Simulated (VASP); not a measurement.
Write the native input for VASP 6.6.1 that does the following.

```yaml
Task: relaxation of cell and atoms
Functional: PBE
Potentials_or_basis: VASP PAW PBE potentials, release 64 (Al, Pt)
Cutoff: 600 eV
k_mesh: 6 × 6 × 2
Occupations: gaussian, width 0.2 eV
Spin: no spin polarisation
Dipole_correction: no
Further_INCAR_settings: ALGO = Fast; EDIFF = 1e-07; IBRION = 2; EDIFFG = -0.025; NSW = 80; ISIF = 3
```

The structure of Al3Pt lies in POSCAR:

```
Al3Pt
1.0
    4.1155242831      0.0181002360      0.0099941571
   -2.0420868774      3.5028735830     -0.0617465023
    0.0242750856     -0.1591642113     10.0532020049
Al Pt
6 2
Direct
    0.3440030235      0.6605788520      0.1700572034
    0.3417943878      0.6608757810      0.6549821452
    0.6571230943      0.3254570535      0.3357382023
    0.6727921735      0.3322950370      0.8459323543
   -0.0124105138      0.0195113495     -0.0067920009
   -0.0100150645      0.0043584773      0.5077106790
    0.0089390297     -0.0025973279      0.2539481888
    0.9977738694     -0.0004792224      0.7384232278
```

These files were run (other wordings do the same):

INCAR

```
SYSTEM = Al3Pt
PREC = Accurate ; ENCUT = 600
EDIFF = 1E-7 ; ISMEAR = 0
SIGMA = 0.2 ; LREAL = .False.
LASPH = .True. ; NELM = 100
ALGO = Fast ; ISIF = 3
LWAVE = .False. ; LCHARG = .False.
GGA = PE ; IBRION = 2
NSW = 80 ; EDIFFG = -0.025
```

KPOINTS

```
Automatic mesh
0
Gamma
  6 6 2
  0 0 0
```

Potentials or basis: VASP PAW PBE potentials, release 64 (Al, Pt).

Run with:

```console
$ cat potpaw_PBE.64/Al/POTCAR potpaw_PBE.64/Pt/POTCAR > POTCAR
$ mpirun -np 1 vasp_std > vasp.out
```

Results of the run:

* Relaxed volume: 18.54 Å³/atom
* Relaxed cell: a = 4.136 Å, b = 4.135 Å, c = 10.009 Å, α = 90.06°, β = 89.95°, γ = 119.95°
* Space group after relaxing (to 0.1 Å): P-3m1 (No. 164)
* Energy gained by relaxing: 51.7 meV/atom
* Ionic steps: 16
* Pressure after relaxing: 0.0 GPa
* Largest force after relaxing: 0.018 eV/Å
* Band gap on the k mesh: zero (bands 19 and 20 overlap by 3.20 eV)

Caveat: spin-orbit coupling is left out, which moves the levels of the heavy elements.

Run time: 24 min on 1 thread of Intel(R) Xeon(R) Platinum 8259CL CPU @ 2.50GHz (Skylake/Cascade Lake), on a shared host, peak memory 0.41 GiB.
